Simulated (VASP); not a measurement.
# YS (Fm-3m) in VASP: notebook

Runs on YS. Level: LDA. Tasks: relaxation of cell and atoms, single point.

All numbers are computed with VASP 6.6.1; they aren't measurements. Logs are shortened: lines on timing, memory, paths and dates and some standing lists are left out, and cuts for length are marked.

## 1. The cell of the first run

It takes space group Fm-3m (No. 225, cubic). The conventional cell has a = 5.487 Å, b = 5.487 Å, c = 5.487 Å, α = 90.00°, β = 90.00°, γ = 90.00°. Within 3.6 Å of Y (site symmetry m-3m) lie 6 S at 2.74 Å. S (site symmetry m-3m) has 6 Y at 2.74 Å within 3.6 Å.

## 2. Relaxation of cell and atoms, LDA

INCAR

```
  PREC = Accurate
  ENCUT = 500
  EDIFF = 1E-7
  ISMEAR = 0
  SIGMA = 0.1
  LREAL = F
  LASPH = T
  NELM = 120
  ALGO = Normal
  ISIF = 3
  LWAVE = F
  LCHARG = F
  IBRION = 2
  NSW = 100
  EDIFFG = -0.005
  GGA_COMPAT = F
  NELMIN = 4
```

KPOINTS

```
Automatic mesh
0
Gamma
  14 14 14
```

POSCAR

```
YS
1.0
    0.0000000000      2.7436500000      2.7436500000
    2.7436500000      0.0000000000      2.7436500000
    2.7436500000      2.7436500000      0.0000000000
Y S
1 1
Direct
    0.5000000000      0.5000000000      0.5000000000
    0.0000000000      0.0000000000      0.0000000000
```

Potentials or basis: VASP PAW LDA potentials, release 64 (Y_sv, S).

Command:

```console
$ cat potpaw_LDA.64/Y_sv/POTCAR potpaw_LDA.64/S/POTCAR > POTCAR
$ mpirun -np 1 vasp_std > vasp.out
```

OUTCAR:

```text
PREC = Accurate
   ENCUT = 500
   EDIFF = 1E-7
   ISMEAR = 0
   LREAL = F
   LASPH = T
   NELM = 120
   ISIF = 3
   IBRION = 2
   NSW = 100
   EDIFFG = -0.005
   NELMIN = 4

 ion  position               nearest neighbor table
   1  0.500  0.500  0.500-   2 2.74   2 2.74   2 2.74   2 2.74   2 2.74   2 2.74
   2  0.000  0.000  0.000-   1 2.74   1 2.74   1 2.74   1 2.74   1 2.74   1 2.74

  LATTYP: Found a face centered cubic cell.
 ALAT       =     5.4873000000

  Lattice vectors:

 A1 = (   0.0000000000,   2.7436500000,   2.7436500000)
 A2 = (   2.7436500000,   0.0000000000,   2.7436500000)
 A3 = (   2.7436500000,   2.7436500000,   0.0000000000)

Analysis of symmetry for initial positions (statically):
=====================================================================
 Subroutine PRICEL returns:
 Original cell was already a primitive cell.

 Routine SETGRP: Setting up the symmetry group for a
 face centered cubic supercell.

 Subroutine GETGRP returns: Found 48 space group operations
 (whereof 48 operations were pure point group operations)
 out of a pool of 48 trial point group operations.

The static configuration has the point symmetry O_h .

Analysis of symmetry for dynamics (positions and initial velocities):
=====================================================================
 Subroutine PRICEL returns:
 Original cell was already a primitive cell.

 Routine SETGRP: Setting up the symmetry group for a
 face centered cubic supercell.

 Subroutine GETGRP returns: Found 48 space group operations
 (whereof 48 operations were pure point group operations)
 out of a pool of 48 trial point group operations.

The dynamic configuration has the point symmetry O_h .

 Subroutine INISYM returns: Found 48 space group operations
 (whereof 48 operations are pure point group operations),
 and found     1 'primitive' translations

----------------------------------------------------------------------------------------

                                     Primitive cell

  volume of cell :      41.3063

  direct lattice vectors                    reciprocal lattice vectors
     0.000000000  2.743650000  2.743650000    -0.182238988  0.182238988  0.182238988
     2.743650000  0.000000000  2.743650000     0.182238988 -0.182238988  0.182238988
     2.743650000  2.743650000  0.000000000     0.182238988  0.182238988 -0.182238988

  length of vectors
     3.880107040  3.880107040  3.880107040     0.315647187  0.315647187  0.315647187

[... 101 lines left out ...]
  volume/ion in A,a.u.               =      20.65       139.37
  Fermi-wavevector in a.u.,A,eV,Ry     =   1.217734  2.301184 20.175754  1.482876
  Thomas-Fermi vector in A             =   2.353044
   LORBIT       =      0    0 simple, 1 ext, 2 COOP (PROOUT), +10 PAW based schemes
   GGA     = CA    functional components
   LHFCALC =     F    Hartree Fock is set to
   AEXX    =    0.0000 exact exchange contribution
   IVDW    =     0    specifies the selected vdW correction
   LEPSILON=     F    determine dielectric tensor
   LRPA    =     F    only Hartree local field effects (RPA)
 conjugate gradient relaxation of ions
 non-spin polarized calculation
 Gauss-broadening in eV      SIGMA  =   0.10
  energy-cutoff  :      500.00
  volume of cell :       41.31
 maximum number of plane-waves:      1067
   NGX = 15   NGY = 15   NGZ = 15

--------------------------------------- Ionic step        1  -------------------------------------------

 number of electron      16.9999999 magnetization

 Free energy of the ion-electron system (eV)
  ---------------------------------------------------
  ext. energy  EPLUGINS =         0.00000000
  ---------------------------------------------------
  free energy    TOTEN  =       -16.02677122 eV

  energy without entropy =      -16.02088514  energy(sigma->0) =      -16.02382818

------------------------ aborting loop because EDIFF is reached ----------------------------------------

  FORCE on cell =-STRESS in cart. coord.  units (eV):
  Direction    XX          YY          ZZ          XY          YZ          ZX
  --------------------------------------------------------------------------------------
  -------------------------------------------------------------------------------------
  Total       -0.9945814     -0.9945814     -0.9945814      0.0000000     -0.0000000      0.0000000
  in kB      -38.5775632    -38.5775632    -38.5775632      0.0000000     -0.0000000      0.0000000
  external PRESSURE =     -38.5775632 kB  Pullay stress =       0.0000000 kB
[... 59 lines left out ...]
--------------------------------------- Ionic step        3  -------------------------------------------

 number of electron      16.9999998 magnetization

 Free energy of the ion-electron system (eV)
  ---------------------------------------------------
  ext. energy  EPLUGINS =         0.00000000
  ---------------------------------------------------
  free energy    TOTEN  =       -16.04592481 eV

  energy without entropy =      -16.04020763  energy(sigma->0) =      -16.04306622

 E-fermi :   6.9493     XC(G=0): -10.9555

 val. band max:        6.9472511429   @ k =   0.1429   0.0000   0.0000
 cond. band min:       6.9626594668   @ k =   0.3571   0.1429   0.0714
 fundamental gap:      0.0154083239
 Fermi energy:         6.9493036989

 k-point     1 :       0.0000    0.0000    0.0000
  band No.  band energies     occupation
      1     -36.0102      2.00000
      2     -16.0731      2.00000
      3     -16.0731      2.00000
      4     -16.0731      2.00000
      5      -8.1695      2.00000
      6       3.6250      2.00000
      7       3.6250      2.00000
      8       3.6250      2.00000
      9       6.7183      1.99891
     10       6.7183      1.99891
     11       6.7183      1.99891
     12       7.6019      0.00000
[... 331 lines left out ...]
 k-point    24 :       0.2857    0.1429    0.0000
  band No.  band energies     occupation
      1     -35.9882      2.00000
      2     -16.3349      2.00000
      3     -16.1261      2.00000
      4     -16.1176      2.00000
      5      -7.4689      2.00000
      6       1.1048      2.00000
      7       2.5128      2.00000
      8       2.7271      2.00000
      9       6.2388      2.00000
     10       8.4866      0.00000
     11       8.6204      0.00000
     12       9.2508      0.00000

 [... further k-points ...]

------------------------ aborting loop because EDIFF is reached ----------------------------------------

  FORCE on cell =-STRESS in cart. coord.  units (eV):
  Direction    XX          YY          ZZ          XY          YZ          ZX
  --------------------------------------------------------------------------------------
  -------------------------------------------------------------------------------------
  Total       -0.0056242     -0.0056242     -0.0056242      0.0000000      0.0000000     -0.0000000
  in kB       -0.2265401     -0.2265401     -0.2265401      0.0000000      0.0000000     -0.0000000
  external PRESSURE =      -0.2265401 kB  Pullay stress =       0.0000000 kB
[... 17 lines left out ...]
  FREE ENERGIE OF THE ION-ELECTRON SYSTEM (eV)
  ---------------------------------------------------
  free  energy   TOTEN  =       -16.0459248114 eV

  energy  without entropy=      -16.0402076310  energy(sigma->0) =      -16.04306622

 reached required accuracy - stopping structural energy minimisation
```

CONTCAR:

```text
YS
   1.00000000000000
     0.0000000000000000    2.7093537505547705    2.7093537505547705
     2.7093537505547705   -0.0000000000000000    2.7093537505547705
     2.7093537505547705    2.7093537505547705    0.0000000000000000
  Y               S
     1     1
Direct
     0.5000000000000000    0.5000000000000000    0.5000000000000000
     0.0000000000000000    0.0000000000000000    0.0000000000000000

  0.00000000E+00  0.00000000E+00  0.00000000E+00
  0.00000000E+00  0.00000000E+00  0.00000000E+00
```

It took 1.7 min on 1 thread of Intel Xeon (Emerald Rapids), shared host; peak memory 0.21 GiB.

Results:

| Quantity | Value |
| --- | --- |
| Free energy | -16.0459 eV |
| Relaxed volume | 19.89 Å³/atom |
| Relaxed cell | a = 3.832 Å, b = 3.832 Å, c = 3.832 Å, α = 60.00°, β = 60.00°, γ = 60.00° |
| Space group after relaxing (to 0.1 Å) | Fm-3m (No. 225) |
| Energy gained by relaxing | 9.6 meV/atom |
| Ionic steps | 3 |
| Pressure after relaxing | 0.0 GPa |
| Band gap on the k mesh | zero (an odd number of electrons rules out a gap without spin polarisation) |

The path:
```csv
step,energy change (eV),largest force (eV/Å),pressure (GPa),volume (Å³)
1,0.0000,0.0000,-3.86,41.31
2,-0.0020,0.0000,4.14,38.40
3,-0.0192,0.0000,-0.02,39.78
```

Final structure:
```
Y S
1.0
     0.00000    2.70935    2.70935
     2.70935    0.00000    2.70935
     2.70935    2.70935    0.00000
Y S
1 1
Cartesian
  2.7094 2.7094 2.7094
  0.0000 0.0000 0.0000
```

Caveat: an odd number of electrons without spin polarisation forces a metal; a magnetic or distorted state may lie lower. LDA usually gives volumes a few per cent too small.

## 3. Single point, LDA

This run uses another cell than the first one, of 19.87 Å³/atom.

INCAR

```
SYSTEM = YS
PREC = Accurate ; ENCUT = 500
EDIFF = 1E-6 ; ISMEAR = 0
SIGMA = 0.1 ; LREAL = .False.
LASPH = .True. ; NELM = 120
ALGO = Normal ; ISIF = 2
LWAVE = .False. ; LCHARG = .False.
NBANDS = 16 ; GGA_COMPAT = .False.
```

KPOINTS

```
Automatic mesh
0
Gamma
  14 14 14
  0 0 0
```

POSCAR

```
YS
1.0
    0.0000000000      2.7086369055      2.7086369055
    2.7086369055      0.0000000000      2.7086369055
    2.7086369055      2.7086369055      0.0000000000
Y S
1 1
Direct
    0.5000000000      0.5000000000      0.5000000000
    0.0000000000      0.0000000000      0.0000000000
```

Potentials or basis: VASP PAW LDA potentials, release 64 (Y_sv, S).

Command:

```console
$ cat potpaw_LDA.64/Y_sv/POTCAR potpaw_LDA.64/S/POTCAR > POTCAR
$ mpirun -np 1 vasp_std > vasp.out
```

Wall time 53 s (1 thread of Intel Xeon 8481C, shared host); peak memory 0.2 GiB.

Results (log left out):

* Free energy: -16.0456 eV
* Pressure: 0.1 GPa
* Band gap on the k mesh: zero (an odd number of electrons rules out a gap without spin polarisation)

Levels at points of the mesh, in eV from the Fermi level:
```
           k point  band 7  band 8  band 9  band 10  band 11  band 12
(0.00, 0.00, 0.00)   -3.32   -3.32   -0.23    -0.23    -0.23     0.65
(0.50, 0.00, 0.00)   -5.31   -5.31    2.16     2.86     2.91     2.91
(0.50, 0.50, 0.00)   -4.03   -4.03   -2.47     1.97     3.41     4.01
```

Caveat: an odd number of electrons without spin polarisation forces a metal; a magnetic or distorted state may lie lower.

## 4. Single point, LDA

This run uses another cell than the first one, of 19.90 Å³/atom.

INCAR

```
SYSTEM = YS
PREC = Accurate
ENCUT = 500
EDIFF = 1E-6
ISMEAR = -1
SIGMA = 0.15
LREAL = .FALSE.
LASPH = .TRUE.
NELM = 120
ALGO = Normal
ISIF = 2
LWAVE = .FALSE.
LCHARG = .TRUE.
GGA = CA
LELF = .TRUE.
LVHAR = .TRUE.
NBANDS = 16
GGA_COMPAT = .FALSE.
```

KPOINTS

```
Automatic mesh
0
G
  14 14 14
  0 0 0
```

POSCAR

```
YS
1.0
    0.0000000000      2.7098660423      2.7098660423
    2.7098660423      0.0000000000      2.7098660423
    2.7098660423      2.7098660423      0.0000000000
Y S
1 1
Direct
    0.5000000000      0.5000000000      0.5000000000
    0.0000000000      0.0000000000      0.0000000000
```

Command:

```console
$ cat potpaw_LDA.64/Y_sv/POTCAR potpaw_LDA.64/S/POTCAR > POTCAR
$ mpirun -np 1 vasp_std > vasp.out
```

It took 53 s on 1 thread of Intel Xeon 8481C, shared host; peak memory 0.2 GiB.

It converged, with:

- Free energy: -16.0761 eV
- Pressure: 0.1 GPa
- Band gap on the k mesh: zero (an odd number of electrons rules out a gap without spin polarisation)

Levels at points of the mesh, in eV from the Fermi level:
```tsv
k point	band 5	band 6	band 7	band 8	band 9	band 10	band 11	band 12	band 13	band 14
(0.00, 0.00, 0.00)	-15.11	-3.32	-3.32	-3.32	-0.22	-0.22	-0.22	0.66	0.66	1.59
(0.50, 0.00, 0.00)	-13.64	-7.21	-5.31	-5.31	2.17	2.86	2.91	2.91	6.10	6.10
(0.50, 0.50, 0.00)	-14.45	-5.45	-4.02	-4.02	-2.46	1.97	3.41	4.01	4.01	4.37
```

Caveat: an odd number of electrons without spin polarisation forces a metal; a magnetic or distorted state may lie lower.

## 5. The runs side by side

```csv
task,cell,smearing,gap on the mesh (eV),pressure (GPa)
relaxation of cell and atoms,"relaxed from a = 3.880 Å, angles 60.0°, 2 atoms",gaussian 0.1 eV,none,0.0
single point,"a = 3.831 Å, angles 60.0°, 2 atoms",gaussian 0.1 eV,none,0.1
single point,"a = 3.832 Å, angles 60.0°, 2 atoms",fermi-dirac 0.15 eV,none,0.1
```

Alike in all rows: level LDA; potentials or basis VASP PAW LDA potentials, release 64 (Y_sv, S); no spin polarisation; k mesh 14 × 14 × 14; cutoff (eV) 500.

Caveats: an odd number of electrons without spin polarisation forces a metal; a magnetic or distorted state may lie lower.

Absolute energies hang on the potentials; compare differences alone.
